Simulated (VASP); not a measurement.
# HgICl in VASP: single point with PBE0

Aim: the single point of HgICl with PBE0.

Program: VASP 6.6.1. These are calculated values, not measurements. Logs are shortened: lines on timing, memory, paths and dates and some standing lists are left out, and cuts for length are marked.

### Step 1. The cell of the first run

The cell holds a slab with vacuum, 3 atoms: a = 4.001 Å, b = 4.001 Å, c = 30.283 Å, α = 90.00°, β = 90.00°, γ = 120.00°.

### Step 2. Single point, PBE0

File POSCAR:

```
HgICl
1.0
    4.0011343386      0.0000000000      0.0000000000
   -2.0005671693      3.4650839812      0.0000000000
    0.0000000000      0.0000000000     30.2830101616
Hg Cl I
1 1 1
Direct
    0.3333333333      0.6666666667      0.3016763847
    0.6666666667      0.3333333333      0.3531293200
    0.6666666667      0.3333333333      0.2367833367
```

File INCAR.step1:

```
PREC = Accurate
ENCUT = 400
EDIFF = 1E-5
ISMEAR = 0
SIGMA = 0.01
LREAL = F
LASPH = T
NELM = 120
ALGO = Normal
ISIF = 2
LWAVE = T
LCHARG = F
LDIPOL = T
IDIPOL = 3
DIPOL = 0.5 0.5 0.297
NBANDS = 20
GGA = PE
GGA_COMPAT = F
NELMDL = -8
```

File INCAR.step2:

```
PREC = Accurate
ENCUT = 400
EDIFF = 1E-6
ISMEAR = 0
SIGMA = 0.01
LREAL = F
LASPH = T
NELM = 120
ALGO = Normal
ISIF = 2
LWAVE = F
LCHARG = F
LDIPOL = T
IDIPOL = 3
DIPOL = 0.5 0.5 0.297
GGA = PE
LHFCALC = T
AEXX = 0.25
PRECFOCK = Normal
NBANDS = 20
ISTART = 1
GGA_COMPAT = F
```

File KPOINTS:

```
Automatic mesh
0
Gamma
  6 6 1
```

Potentials or basis: VASP PAW PBE potentials, release 64 (Hg, Cl, I).

Launch:

```sh
$ cat potpaw_PBE.64/Hg/POTCAR potpaw_PBE.64/Cl/POTCAR potpaw_PBE.64/I/POTCAR > POTCAR
$ cp INCAR.step1 INCAR
$ mpirun -np 1 vasp_std > vasp.out
$ cp INCAR.step2 INCAR
$ mpirun -np 1 vasp_std > vasp.out
```

OUTCAR:

```text
PREC = Accurate
   ENCUT = 400
   EDIFF = 1E-6
   ISMEAR = 0
   LREAL = F
   LASPH = T
   NELM = 120
   ISIF = 2
   GGA = PE
   LHFCALC = T
   AEXX = 0.25
   PRECFOCK = Normal
   ISTART = 1

 ion  position               nearest neighbor table
   1  0.333  0.667  0.302-   2 2.79   2 2.79   2 2.79   3 3.03   3 3.03   3 3.03
   2  0.667  0.333  0.353-   1 2.79   1 2.79   1 2.79
   3  0.667  0.333  0.237-   1 3.03   1 3.03   1 3.03

  LATTYP: Found a hexagonal cell.
 ALAT       =     4.0011343386
 C/A-ratio  =     7.5686061999

  Lattice vectors:

 A1 = (   4.0011343386,   0.0000000000,   0.0000000000)
 A2 = (  -2.0005671693,   3.4650839812,   0.0000000000)
 A3 = (   0.0000000000,   0.0000000000,  30.2830101616)

Analysis of symmetry for initial positions (statically):
=====================================================================
 Subroutine PRICEL returns:
 Original cell was already a primitive cell.

 Routine SETGRP: Setting up the symmetry group for a
 hexagonal supercell.

 Subroutine GETGRP returns: Found  6 space group operations
 (whereof  6 operations were pure point group operations)
 out of a pool of 24 trial point group operations.

The static configuration has the point symmetry C_3v.

Analysis of symmetry for dynamics (positions and initial velocities):
=====================================================================
 Subroutine PRICEL returns:
 Original cell was already a primitive cell.

 Routine SETGRP: Setting up the symmetry group for a
 hexagonal supercell.

 Subroutine GETGRP returns: Found  6 space group operations
 (whereof  6 operations were pure point group operations)
 out of a pool of 24 trial point group operations.

The dynamic configuration has the point symmetry C_3v.

 Subroutine INISYM returns: Found  6 space group operations
 (whereof  6 operations are pure point group operations),
 and found     1 'primitive' translations

----------------------------------------------------------------------------------------

                                     Primitive cell

  volume of cell :     419.8517

  direct lattice vectors                    reciprocal lattice vectors
     4.001134339  0.000000000  0.000000000     0.249929124  0.144296647  0.000000000
    -2.000567169  3.465083981  0.000000000     0.000000000  0.288593294  0.000000000
     0.000000000  0.000000000 30.283010162     0.000000000  0.000000000  0.033021816

  length of vectors
     4.001134339  4.001134339 30.283010162     0.288593294  0.288593294  0.033021816

  position of ions in fractional coordinates (direct lattice)
     0.333333333  0.666666667  0.301676385
     0.666666667  0.333333333  0.353129320
     0.666666667  0.333333333  0.236783337

  ion indices of the primitive-cell ions
   primitive index   ion index
                 1           1
                 2           2
                 3           3

----------------------------------------------------------------------------------------

 KPOINTS: Automatic mesh

Automatic generation of k-mesh.
 Grid dimensions read from file:
 generate k-points for:    6    6    1

 Generating k-lattice:

  Cartesian coordinates                     Fractional coordinates (reciprocal lattice)
     0.041654854  0.024049441  0.000000000     0.166666667  0.000000000  0.000000000
     0.000000000  0.048098882  0.000000000     0.000000000  0.166666667  0.000000000
     0.000000000  0.000000000  0.033021816     0.000000000  0.000000000  1.000000000

  Length of vectors
     0.048098882  0.048098882  0.033021816

  Shift w.r.t. Gamma in fractional coordinates (k-lattice)
     0.000000000  0.000000000  0.000000000

 Subroutine IBZKPT returns following result:
 ===========================================

 Found      7 irreducible k-points:

 Following reciprocal coordinates:
            Coordinates               Weight
  0.000000  0.000000  0.000000      1.000000
  0.166667  0.000000  0.000000      6.000000
  0.333333  0.000000  0.000000      6.000000
  0.500000  0.000000  0.000000      3.000000
  0.166667  0.166667  0.000000      6.000000
  0.333333  0.166667  0.000000     12.000000
  0.333333  0.333333  0.000000      2.000000
   k-points           NKPTS =      7   k-points in BZ     NKDIM =     36   number of bands    NBANDS=     20
   number of dos      NEDOS =    301   number of ions     NIONS =      3
   total plane-waves  NPLWV = 156800
   dimension x,y,z NGX =    28 NGY =   28 NGZ =  200
   dimension x,y,z NGXF=    56 NGYF=   56 NGZF=  400
   ions per type =               1   1   1
   NGX,Y,Z   is equivalent  to a cutoff of  11.63, 11.63, 10.98 a.u.
   NGXF,Y,Z  is equivalent  to a cutoff of  23.27, 23.27, 21.96 a.u.
 SYSTEM =  unknown system
   PREC   = accura    normal or accurate (medium, high low for compatibility)
   ISTART =      1    job   : 0-new  1-cont  2-samecut
   ICHARG =      0    charge: 1-file 2-atom 10-const
   ISPIN  =      1    spin polarized calculation?
   LNONCOLLINEAR =      F non collinear calculations
   LSORBIT =      F    spin-orbit coupling
   LASPH  =      T    aspherical Exc in radial PAW
   ENCUT  =  400.0 eV  29.40 Ry    5.42 a.u.   6.52  6.52 49.38*2*pi/ulx,y,z
   NELM   =    120;   NELMIN=  2; NELMDL=  0     # of ELM steps
   EDIFF  = 0.1E-05   stopping-criterion for ELM
   LREAL  =      F    real-space projection
   EDIFFG = 0.1E-04   stopping-criterion for IOM
   NSW    =      0    number of steps for IOM
   IBRION =     -1    ionic relax: 0-MD 1-quasi-New 2-CG
   NFREE  =      0    steps in history (QN), initial steepest desc. (CG)
   ISIF   =      2    stress and relaxation
   ISYM   =      3    0-nonsym 1-usesym 2-fastsym
   POTIM  = 0.5000    time-step for ionic-motion
   TEBEG  =    0.0;   TEEND  =   0.0 temperature during run
   PSTRESS=    0.0 pullay stress
   NELECT =      26.0000    total number of electrons
   NUPDOWN=      -1.0000    fix difference up-down
   EMIN   =  10.00;   EMAX   =-10.00  energy-range for DOS
   EFERMI =   0.00;   METHOD = LEGACY
   ISMEAR =     0;   SIGMA  =   0.01  broadening in eV -4-tet -1-fermi 0-gaus
   EFERMI_NEDOS =   21; number of points for ismear=-14 and -15
   IALGO  =     38    algorithm
   IMIX   =      1    mixing-type and parameters
     AMIX     =   0.40;   BMIX     =  1.00
     AMIX_MAG =   1.60;   BMIX_MAG =  1.00
  volume/ion in A,a.u.               =     139.95       944.43
  Fermi-wavevector in a.u.,A,eV,Ry     =   0.647690  1.223957  5.707679  0.419503
  Thomas-Fermi vector in A             =   1.716080
   LORBIT       =      0    0 simple, 1 ext, 2 COOP (PROOUT), +10 PAW based schemes
   GGA     = PE    functional components
   LHFCALC =     T    Hartree Fock is set to
   PRECFOCK=normal    Normal, Fast or Accurate (Low or Medium for compatibility)
   ENCUT4O =  -1.0   cutoff for four orbital integrals eV
   NKREDX  =     1    reduce k-point grid by
   NKREDY  =     1    reduce k-point grid by
   NKREDZ  =     1    reduce k-point grid by
   AEXX    =    0.2500 exact exchange contribution
   HFSCREEN=    0.0000 screening length (either q_TF or 0.3 A-1)
   HFSCREENC=   0.0000 screening length for correlation (either q_TF or 0.3 A-1)
   ENCUTFOCK=  -1.0 apply spherical cutoff to Coloumb kernel
   IVDW    =     0    specifies the selected vdW correction
   LEPSILON=     F    determine dielectric tensor
   LRPA    =     F    only Hartree local field effects (RPA)
 non-spin polarized calculation
 Gauss-broadening in eV      SIGMA  =   0.01
  energy-cutoff  :      400.00
  volume of cell :      419.85
 maximum number of plane-waves:      7743
 NGX is ok and might be reduce to    28
  NGX = 20; NGY = 20; NGZ =160

 number of electron      26.0000003 magnetization

 dipolmoment           0.000000      0.000000      0.067260 electrons x Angstroem

 Free energy of the ion-electron system (eV)
  ---------------------------------------------------
  ext. energy  EPLUGINS =         0.00000000
  ---------------------------------------------------
  free energy    TOTEN  =        -6.56993578 eV

  energy without entropy =       -6.56993578  energy(sigma->0) =       -6.56993578

 E-fermi :  -5.2200     XC(G=0):  -1.7080

 val. band max:       -5.3474778908   @ k =   0.0000   0.0000   0.0000
 cond. band min:      -2.9209460634   @ k =   0.0000   0.0000   0.0000
 fundamental gap:      2.4265318275
 Fermi energy:        -5.2200463980

 k-point     1 :       0.0000    0.0000    0.0000
  band No.  band energies     occupation
      1     -21.5130      2.00000
      2     -18.7866      2.00000
      3     -12.8289      2.00000
      4     -12.8289      2.00000
      5     -12.8049      2.00000
      6     -12.6228      2.00000
      7     -12.6228      2.00000
      8     -10.2352      2.00000
      9      -7.3885      2.00000
     10      -7.3472      2.00000
     11      -7.3472      2.00000
     12      -5.3475      2.00000
     13      -5.3475      2.00000
     14      -2.9209      0.00000
     15       1.0713      0.00000
     16       1.5013      0.00000
     17       1.8094      0.00000
     18       2.2416      0.00000
     19       2.5505      0.00000
     20       2.8482      0.00000

 k-point     2 :       0.1667    0.0000    0.0000
  band No.  band energies     occupation
      1     -21.4559      2.00000
      2     -18.6459      2.00000
      3     -12.8629      2.00000
      4     -12.7592      2.00000
      5     -12.6940      2.00000
      6     -12.6393      2.00000
      7     -12.6069      2.00000
      8     -10.2402      2.00000
      9      -7.8597      2.00000
     10      -7.4700      2.00000
     11      -7.2869      2.00000
     12      -6.4415      2.00000
     13      -5.5632      2.00000
     14      -2.3437      0.00000
     15       1.5205      0.00000
     16       1.9049      0.00000
     17       2.0285      0.00000
     18       2.4860      0.00000
     19       2.6641      0.00000
     20       2.9684      0.00000

 k-point     3 :       0.3333    0.0000    0.0000
  band No.  band energies     occupation
      1     -21.3403      2.00000
      2     -18.3312      2.00000
      3     -12.8670      2.00000
      4     -12.7641      2.00000
      5     -12.6086      2.00000
      6     -12.5115      2.00000
      7     -12.4813      2.00000
      8     -10.3736      2.00000
      9      -8.5327      2.00000
     10      -8.1915      2.00000
     11      -7.7565      2.00000
     12      -6.6241      2.00000
     13      -5.8992      2.00000
     14      -2.3213      0.00000
     15       0.9139      0.00000
     16       2.4579      0.00000
     17       2.6010      0.00000
     18       3.0594      0.00000
     19       3.5338      0.00000
     20       3.7079      0.00000

 k-point     4 :       0.5000    0.0000    0.0000
  band No.  band energies     occupation
      1     -21.2820      2.00000
      2     -18.1531      2.00000
      3     -12.8197      2.00000
      4     -12.7959      2.00000
      5     -12.5806      2.00000
      6     -12.4546      2.00000
      7     -12.4083      2.00000
      8     -10.5365      2.00000
      9      -8.7698      2.00000
     10      -8.6997      2.00000
     11      -7.9197      2.00000
     12      -6.3565      2.00000
     13      -6.0291      2.00000
     14      -2.7222      0.00000
     15       0.6557      0.00000
     16       2.1723      0.00000
     17       3.6193      0.00000
     18       3.6233      0.00000
     19       4.1954      0.00000
     20       4.6699      0.00000

 k-point     5 :       0.1667    0.1667    0.0000
  band No.  band energies     occupation
      1     -21.3695      2.00000
      2     -18.4152      2.00000
      3     -12.8346      2.00000
      4     -12.7863      2.00000
      5     -12.6496      2.00000
      6     -12.5688      2.00000
      7     -12.4801      2.00000
      8     -10.2989      2.00000
      9      -8.3103      2.00000
     10      -7.8493      2.00000
     11      -7.7288      2.00000
     12      -6.7461      2.00000
     13      -6.0949      2.00000
     14      -2.0664      0.00000
     15       1.5814      0.00000
     16       2.1031      0.00000
     17       2.5957      0.00000
     18       2.7987      0.00000
     19       3.3225      0.00000
     20       3.3889      0.00000

 k-point     6 :       0.3333    0.1667    0.0000
  band No.  band energies     occupation
      1     -21.2824      2.00000
      2     -18.1562      2.00000
      3     -12.8914      2.00000
      4     -12.7493      2.00000
      5     -12.5171      2.00000
      6     -12.4798      2.00000
      7     -12.4138      2.00000
      8     -10.4216      2.00000
      9      -8.6672      2.00000
     10      -8.5143      2.00000
     11      -8.2020      2.00000
     12      -6.6799      2.00000
     13      -6.3219      2.00000
     14      -2.3240      0.00000
     15       0.9380      0.00000
     16       2.7009      0.00000
     17       3.2563      0.00000
     18       3.7302      0.00000
     19       4.0584      0.00000
     20       4.3981      0.00000

 k-point     7 :       0.3333    0.3333    0.0000
  band No.  band energies     occupation
      1     -21.2537      2.00000
      2     -18.0650      2.00000
      3     -12.9821      2.00000
      4     -12.5603      2.00000
      5     -12.5265      2.00000
      6     -12.4820      2.00000
      7     -12.3958      2.00000
      8     -10.3239      2.00000
      9      -8.9965      2.00000
     10      -8.4542      2.00000
     11      -8.3890      2.00000
     12      -7.2678      2.00000
     13      -6.2011      2.00000
     14      -2.2383      0.00000
     15       0.5568      0.00000
     16       3.6114      0.00000
     17       3.7095      0.00000
     18       4.6139      0.00000
     19       4.8086      0.00000
     20       5.3380      0.00000

------------------------ aborting loop because EDIFF is reached ----------------------------------------

 vacuum level on the upper side and lower side of the slab       (xc-potential included)         0.424        -0.436

  FORCE on cell =-STRESS in cart. coord.  units (eV):
  Direction    XX          YY          ZZ          XY          YZ          ZX
  --------------------------------------------------------------------------------------
  -------------------------------------------------------------------------------------
  Total       -0.1320705     -0.1320705     -0.4920822     -0.0000000      0.0000000      0.0000000
  in kB       -0.5039884     -0.5039884     -1.8778129     -0.0000000      0.0000000      0.0000000
  external PRESSURE =      -0.9619299 kB  Pullay stress =       0.0000000 kB

 VOLUME and BASIS-vectors are now :
 -----------------------------------------------------------------------------
  energy-cutoff  :      400.00
  volume of cell :      419.85
      direct lattice vectors                 reciprocal lattice vectors
     4.001134339  0.000000000  0.000000000     0.249929124  0.144296647  0.000000000
    -2.000567169  3.465083981  0.000000000     0.000000000  0.288593294  0.000000000
     0.000000000  0.000000000 30.283010162     0.000000000  0.000000000  0.033021816

 POSITION                                       TOTAL-FORCE (eV/Angst)
 -----------------------------------------------------------------------------------
     -0.00000      2.31006      9.13567         0.000000     -0.000000     -0.027563
      2.00057      1.15503     10.69382         0.000000      0.000000     -0.097399
      2.00057      1.15503      7.17051        -0.000000     -0.000000      0.124962
 -----------------------------------------------------------------------------------
    total drift:                               -0.000000      0.000000      0.000580

  FREE ENERGIE OF THE ION-ELECTRON SYSTEM (eV)
  ---------------------------------------------------
  free  energy   TOTEN  =        -6.5699357845 eV

  energy  without entropy=       -6.5699357845  energy(sigma->0) =       -6.56993578

 vacuum level on the upper side and lower side of the slab         2.216         1.338
```

Wall time 36 min (1 thread of Intel Xeon 8259CL, shared host); peak memory 0.47 GiB.

What came out:

```yaml
Free_energy: -6.5699 eV
Largest_force: 0.125 eV/Å
Band_gap_on_the_k_mesh: 2.43 eV
```

Forces on the atoms (eV/Å):
```
Hg   0.000  0.000 -0.028
Cl   0.000  0.000 -0.097
I    0.000  0.000  0.125
```

Levels at points of the mesh, in eV from the valence-band top:
```
           k point  band 11  band 12  band 13  band 14  band 15  band 16
(0.00, 0.00, 0.00)    -2.00     0.00     0.00     2.43     6.42     6.85
(0.50, 0.00, 0.00)    -2.57    -1.01    -0.68     2.63     6.00     7.52
```

Caveat: the PAW data sets were made with another functional, which shifts forces and pressure a little; spin-orbit coupling is left out, which moves the levels of the heavy elements.
